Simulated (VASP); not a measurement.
# Si3B (Im-3m) in VASP: relaxation of cell and atoms with PBE

Aim: the relaxation of cell and atoms of Si3B with PBE.

All numbers are computed with VASP 6.6.1; they aren't measurements. Logs are shortened: lines on timing, memory, paths and dates and some standing lists are left out, and cuts for length are marked.

## Step 1: The cell of the first run

Symmetry: Im-3m, No. 229, cubic system. Conventional cell: a = 4.770 Å, b = 4.770 Å, c = 4.770 Å, α = 90.00°, β = 90.00°, γ = 90.00°. Within 3.2 Å of Si (site symmetry 4/mmm) lie 4 Si at 2.38 Å and 2 B at 2.38 Å. Within 3.2 Å of B (site symmetry m-3m) lie 6 Si at 2.38 Å.

The cell was generated, and may not be a known phase.

## Step 2: Relaxation of cell and atoms, PBE

Contents of INCAR:

```
ALGO = Normal
EDIFF = 1E-7
EDIFFG = -0.08
ENCUT = 500
GGA = PE
GGA_COMPAT = F
IBRION = 2
ISIF = 3
ISMEAR = 0
LASPH = T
LCHARG = F
LREAL = F
LWAVE = F
NELM = 120
NELMIN = 4
NSW = 36
PREC = Accurate
SIGMA = 0.2
```

Contents of KPOINTS:

```
k-points
0
Gamma
  6 6 6
```

Contents of POSCAR:

```
Si3B
1.0
   -2.3847856500      2.3847856500      2.3847856500
    2.3847856500     -2.3847856500      2.3847856500
    2.3847856500      2.3847856500     -2.3847856500
Si B
3 1
Direct
    0.0000000000      0.5000000000      0.5000000000
    0.5000000000      0.0000000000      0.5000000000
    0.5000000000      0.5000000000      0.0000000000
    0.0000000000      0.0000000000      0.0000000000
```

Potentials or basis: VASP PAW PBE potentials, release 64 (Si, B).

On the command line:

```bash
$ cat potpaw_PBE.64/Si/POTCAR potpaw_PBE.64/B/POTCAR > POTCAR
$ mpirun -np 1 vasp_std > vasp.out
```

OUTCAR:

```text
EDIFF = 1E-7
   EDIFFG = -0.08
   ENCUT = 500
   GGA = PE
   IBRION = 2
   ISIF = 3
   ISMEAR = 0
   LASPH = T
   LREAL = F
   NELM = 120
   NELMIN = 4
   NSW = 36
   PREC = Accurate

 ion  position               nearest neighbor table
   1  0.000  0.500  0.500-   2 2.38   3 2.38   4 2.38   4 2.38   3 2.38   2 2.38
   2  0.500  0.000  0.500-   1 2.38   3 2.38   4 2.38   3 2.38   4 2.38   1 2.38
   3  0.500  0.500  0.000-   1 2.38   2 2.38   4 2.38   2 2.38   1 2.38   4 2.38
   4  0.000  0.000  0.000-   1 2.38   2 2.38   3 2.38   1 2.38   2 2.38   3 2.38

  LATTYP: Found a body centered cubic cell.
 ALAT       =     4.7695713000

  Lattice vectors:

 A1 = (  -2.3847856500,   2.3847856500,   2.3847856500)
 A2 = (   2.3847856500,  -2.3847856500,   2.3847856500)
 A3 = (   2.3847856500,   2.3847856500,  -2.3847856500)

Analysis of symmetry for initial positions (statically):
=====================================================================
 Subroutine PRICEL returns:
 Original cell was already a primitive cell.

 Routine SETGRP: Setting up the symmetry group for a
 body centered cubic supercell.

 Subroutine GETGRP returns: Found 48 space group operations
 (whereof 48 operations were pure point group operations)
 out of a pool of 48 trial point group operations.

The static configuration has the point symmetry O_h .

Analysis of symmetry for dynamics (positions and initial velocities):
=====================================================================
 Subroutine PRICEL returns:
 Original cell was already a primitive cell.

 Routine SETGRP: Setting up the symmetry group for a
 body centered cubic supercell.

 Subroutine GETGRP returns: Found 48 space group operations
 (whereof 48 operations were pure point group operations)
 out of a pool of 48 trial point group operations.

The dynamic configuration has the point symmetry O_h .

 Subroutine INISYM returns: Found 48 space group operations
 (whereof 48 operations are pure point group operations),
 and found     1 'primitive' translations

----------------------------------------------------------------------------------------

                                     Primitive cell

  volume of cell :      54.2510

  direct lattice vectors                    reciprocal lattice vectors
    -2.384785650  2.384785650  2.384785650     0.000000000  0.209662449  0.209662449
     2.384785650 -2.384785650  2.384785650     0.209662449  0.000000000  0.209662449
     2.384785650  2.384785650 -2.384785650     0.209662449  0.209662449  0.000000000

  length of vectors
     4.130569911  4.130569911  4.130569911     0.296507479  0.296507479  0.296507479

  position of ions in fractional coordinates (direct lattice)
     0.000000000  0.500000000  0.500000000
     0.500000000  0.000000000  0.500000000
     0.500000000  0.500000000  0.000000000
     0.000000000  0.000000000  0.000000000

  ion indices of the primitive-cell ions
   primitive index   ion index
                 1           1
                 2           2
                 3           3
                 4           4

----------------------------------------------------------------------------------------

 KPOINTS: k-points

Automatic generation of k-mesh.
 Grid dimensions read from file:
 generate k-points for:    6    6    6

 Generating k-lattice:

  Cartesian coordinates                     Fractional coordinates (reciprocal lattice)
     0.000000000  0.034943742  0.034943742     0.166666667  0.000000000  0.000000000
     0.034943742  0.000000000  0.034943742     0.000000000  0.166666667  0.000000000
     0.034943742  0.034943742  0.000000000     0.000000000  0.000000000  0.166666667

  Length of vectors
     0.049417913  0.049417913  0.049417913

  Shift w.r.t. Gamma in fractional coordinates (k-lattice)
     0.000000000  0.000000000  0.000000000

 Subroutine IBZKPT returns following result:
 ===========================================

 Found     16 irreducible k-points:

 Following reciprocal coordinates:
            Coordinates               Weight
  0.000000  0.000000  0.000000      1.000000
  0.166667  0.000000  0.000000     12.000000
  0.333333  0.000000  0.000000     12.000000
  0.500000  0.000000  0.000000      6.000000
  0.166667  0.166667  0.000000     24.000000
  0.333333  0.166667 -0.000000     48.000000
[... 8 lines left out ...]
  0.500000  0.500000  0.333333     12.000000
  0.500000  0.500000  0.500000      1.000000
   k-points           NKPTS =     16   k-points in BZ     NKDIM =     16   number of bands    NBANDS=     11
   number of dos      NEDOS =    301   number of ions     NIONS =      4
   total plane-waves  NPLWV =  27000
   dimension x,y,z NGX =    30 NGY =   30 NGZ =   30
   dimension x,y,z NGXF=    60 NGYF=   60 NGZF=   60
   ions per type =               3   1
   NGX,Y,Z   is equivalent  to a cutoff of  12.07, 12.07, 12.07 a.u.
   NGXF,Y,Z  is equivalent  to a cutoff of  24.15, 24.15, 24.15 a.u.
 SYSTEM =  unknown system
   PREC   = accura    normal or accurate (medium, high low for compatibility)
   ISTART =      0    job   : 0-new  1-cont  2-samecut
   ICHARG =      2    charge: 1-file 2-atom 10-const
   ISPIN  =      1    spin polarized calculation?
   LNONCOLLINEAR =      F non collinear calculations
   LSORBIT =      F    spin-orbit coupling
   LASPH  =      T    aspherical Exc in radial PAW
   ENCUT  =  500.0 eV  36.75 Ry    6.06 a.u.   7.53  7.53  7.53*2*pi/ulx,y,z
   NELM   =    120;   NELMIN=  4; NELMDL= -5     # of ELM steps
   EDIFF  = 0.1E-06   stopping-criterion for ELM
   LREAL  =      F    real-space projection
   EDIFFG = -.8E-01   stopping-criterion for IOM
   NSW    =     36    number of steps for IOM
   IBRION =      2    ionic relax: 0-MD 1-quasi-New 2-CG
   NFREE  =      1    steps in history (QN), initial steepest desc. (CG)
   ISIF   =      3    stress and relaxation
   ISYM   =      2    0-nonsym 1-usesym 2-fastsym
   POTIM  = 0.5000    time-step for ionic-motion
   TEBEG  =    0.0;   TEEND  =   0.0 temperature during run
   PSTRESS=    0.0 pullay stress
   NELECT =      15.0000    total number of electrons
   NUPDOWN=      -1.0000    fix difference up-down
   EMIN   =  10.00;   EMAX   =-10.00  energy-range for DOS
   EFERMI =   0.00;   METHOD = LEGACY
   ISMEAR =     0;   SIGMA  =   0.20  broadening in eV -4-tet -1-fermi 0-gaus
   EFERMI_NEDOS =   21; number of points for ismear=-14 and -15
   IALGO  =     38    algorithm
   IMIX   =      4    mixing-type and parameters
     AMIX     =   0.40;   BMIX     =  1.00
     AMIX_MAG =   1.60;   BMIX_MAG =  1.00
  volume/ion in A,a.u.               =      13.56        91.53
  Fermi-wavevector in a.u.,A,eV,Ry     =   1.066521  2.015432 15.476166  1.137466
  Thomas-Fermi vector in A             =   2.202107
   LORBIT       =      0    0 simple, 1 ext, 2 COOP (PROOUT), +10 PAW based schemes
   GGA     = PE    functional components
   LHFCALC =     F    Hartree Fock is set to
   AEXX    =    0.0000 exact exchange contribution
   IVDW    =     0    specifies the selected vdW correction
   LEPSILON=     F    determine dielectric tensor
   LRPA    =     F    only Hartree local field effects (RPA)
 conjugate gradient relaxation of ions
 non-spin polarized calculation
 Gauss-broadening in eV      SIGMA  =   0.20
  energy-cutoff  :      500.00
  volume of cell :       54.25
 maximum number of plane-waves:      1409
   NGX = 15   NGY = 15   NGZ = 15

--------------------------------------- Ionic step        1  -------------------------------------------

 number of electron      15.0000001 magnetization

 Free energy of the ion-electron system (eV)
  ---------------------------------------------------
  ext. energy  EPLUGINS =         0.00000000
  ---------------------------------------------------
  free energy    TOTEN  =       -20.12726741 eV

  energy without entropy =      -20.08400021  energy(sigma->0) =      -20.10563381

------------------------ aborting loop because EDIFF is reached ----------------------------------------

  FORCE on cell =-STRESS in cart. coord.  units (eV):
  Direction    XX          YY          ZZ          XY          YZ          ZX
  --------------------------------------------------------------------------------------
  -------------------------------------------------------------------------------------
  Total        0.4423003      0.4423003      0.4423003      0.0000000     -0.0000000      0.0000000
  in kB       13.0623026     13.0623026     13.0623026      0.0000000     -0.0000000      0.0000000
  external PRESSURE =      13.0623026 kB  Pullay stress =       0.0000000 kB

 VOLUME and BASIS-vectors are now :
 -----------------------------------------------------------------------------
  energy-cutoff  :      500.00
  volume of cell :       54.25
      direct lattice vectors                 reciprocal lattice vectors
    -2.384785650  2.384785650  2.384785650     0.000000000  0.209662449  0.209662449
     2.384785650 -2.384785650  2.384785650     0.209662449  0.000000000  0.209662449
     2.384785650  2.384785650 -2.384785650     0.209662449  0.209662449  0.000000000

 POSITION                                       TOTAL-FORCE (eV/Angst)
 -----------------------------------------------------------------------------------
      2.38479      0.00000      0.00000         0.000000      0.000000      0.000000
      0.00000      2.38479      0.00000        -0.000000     -0.000000      0.000000
      0.00000      0.00000      2.38479        -0.000000     -0.000000     -0.000000
      0.00000      0.00000      0.00000        -0.000000     -0.000000      0.000000
 -----------------------------------------------------------------------------------
    total drift:                               -0.000000     -0.000000      0.000000

  FREE ENERGIE OF THE ION-ELECTRON SYSTEM (eV)
  ---------------------------------------------------
  free  energy   TOTEN  =       -20.1272674078 eV

  energy  without entropy=      -20.0840002141  energy(sigma->0) =      -20.10563381

--------------------------------------- Ionic step        2  -------------------------------------------

 number of electron      15.0000000 magnetization

 Free energy of the ion-electron system (eV)
  ---------------------------------------------------
  ext. energy  EPLUGINS =         0.00000000
  ---------------------------------------------------
  free energy    TOTEN  =       -20.12927317 eV

  energy without entropy =      -20.08766412  energy(sigma->0) =      -20.10846864

 E-fermi :   8.1142     XC(G=0): -10.8833

 val. band max:        8.0745456431   @ k =  -0.3333   0.5000   0.1667
 cond. band min:       8.1733535856   @ k =   0.5000   0.0000   0.0000
 fundamental gap:      0.0988079424
 Fermi energy:         8.1141546494

 k-point     1 :       0.0000    0.0000    0.0000
  band No.  band energies     occupation
      1      -5.4285      2.00000
      2       5.1865      2.00000
      3       5.1865      2.00000
      4       5.1865      2.00000
      5       5.6165      2.00000
      6       5.8234      2.00000
      7       5.8234      2.00000
      8       5.8545      2.00000
      9       5.8545      2.00000
     10       5.8545      2.00000
     11      10.3188      0.00000

 k-point     2 :       0.1667    0.0000    0.0000
  band No.  band energies     occupation
      1      -5.0931      2.00000
      2       2.6449      2.00000
      3       3.9968      2.00000
      4       4.1655      2.00000
      5       4.7868      2.00000
      6       5.3824      2.00000
      7       5.8431      2.00000
      8       7.4957      1.99999
      9       7.6688      1.99836
     10       7.9147      1.84164
     11      11.3697      0.00000
[... 183 lines left out ...]
 k-point    16 :       0.5000    0.5000    0.5000
  band No.  band energies     occupation
      1      -0.4925      2.00000
      2      -0.4925      2.00000
      3       0.6718      2.00000
      4       1.4403      2.00000
      5       1.4403      2.00000
      6       1.4403      2.00000
      7       9.2198      0.00000
      8       9.2198      0.00000
      9       9.2198      0.00000
     10      13.6660      0.00000
     11      14.4739      0.00000

------------------------ aborting loop because EDIFF is reached ----------------------------------------

  FORCE on cell =-STRESS in cart. coord.  units (eV):
  Direction    XX          YY          ZZ          XY          YZ          ZX
  --------------------------------------------------------------------------------------
  -------------------------------------------------------------------------------------
  Total       -0.1859967     -0.1859967     -0.1859967     -0.0000000     -0.0000000     -0.0000000
  in kB       -5.4059999     -5.4059999     -5.4059999     -0.0000000     -0.0000000     -0.0000000
  external PRESSURE =      -5.4059999 kB  Pullay stress =       0.0000000 kB

 VOLUME and BASIS-vectors are now :
 -----------------------------------------------------------------------------
  energy-cutoff  :      500.00
  volume of cell :       55.12
      direct lattice vectors                 reciprocal lattice vectors
    -2.397507133  2.397507133  2.397507133     0.000000000  0.208549953  0.208549953
     2.397507133 -2.397507133  2.397507133     0.208549953  0.000000000  0.208549953
     2.397507133  2.397507133 -2.397507133     0.208549953  0.208549953  0.000000000

 POSITION                                       TOTAL-FORCE (eV/Angst)
 -----------------------------------------------------------------------------------
      2.39751      0.00000      0.00000         0.000000     -0.000000      0.000000
      2.39751      0.00000      2.39751         0.000000      0.000000      0.000000
      2.39751      2.39751      0.00000        -0.000000     -0.000000     -0.000000
      4.79501      0.00000      0.00000        -0.000000      0.000000     -0.000000
 -----------------------------------------------------------------------------------
    total drift:                                0.000000     -0.000000      0.000000

  FREE ENERGIE OF THE ION-ELECTRON SYSTEM (eV)
  ---------------------------------------------------
  free  energy   TOTEN  =       -20.1292731735 eV

  energy  without entropy=      -20.0876641158  energy(sigma->0) =      -20.10846864

 reached required accuracy - stopping structural energy minimisation
```

Run time: 11 s. Hardware: 1 thread of Intel Xeon 8481C, shared host; peak memory 0.16 GiB.

What came out:

```yaml
Free_energy: -20.1293 eV
Relaxed_volume: 13.78 Å³/atom
Relaxed_cell: a = 4.153 Å, b = 4.153 Å, c = 4.153 Å, α = 109.47°, β = 109.47°, γ = 109.47°
Space_group_after_relaxing_to_0.1_Å: Im-3m (No. 229)
Energy_gained_by_relaxing: 0.5 meV/atom
Ionic_steps: 2
Pressure_after_relaxing: -0.5 GPa
Band_gap_on_the_k_mesh: zero (an odd number of electrons rules out a gap without spin polarisation)
```

Step by step:
| step | energy change (eV) | largest force (eV/Å) | pressure (GPa) | volume (Å³) |
| --- | --- | --- | --- | --- |
| 1 | 0.0000 | 0.0000 | 1.31 | 54.25 |
| 2 | -0.0020 | 0.0000 | -0.54 | 55.12 |

Final structure:
```
Si B
1.0
    -2.39751    2.39751    2.39751
     2.39751   -2.39751    2.39751
     2.39751    2.39751   -2.39751
Si B
3 1
Direct
  0.00000 0.50000 0.50000
  0.50000 0.00000 0.50000
  0.50000 0.50000 0.00000
  0.00000 0.00000 0.00000
```

Levels at points of the mesh, in eV from the Fermi level:
```tsv
k point	band 3	band 4	band 5	band 6	band 7	band 8	band 9	band 10	band 11
(0.00, 0.00, 0.00)	-2.93	-2.93	-2.50	-2.29	-2.29	-2.26	-2.26	-2.26	2.20
(0.50, 0.00, 0.00)	-5.43	-5.15	-4.16	-3.65	0.06	0.45	1.81	2.66	3.30
(0.50, 0.50, 0.50)	-7.44	-6.67	-6.67	-6.67	1.11	1.11	1.11	5.55	6.36
```

Caveat: an odd number of electrons without spin polarisation forces a metal; a magnetic or distorted state may lie lower.

The gap in the log of VASP goes by the Fermi energy; the results here count the filled bands.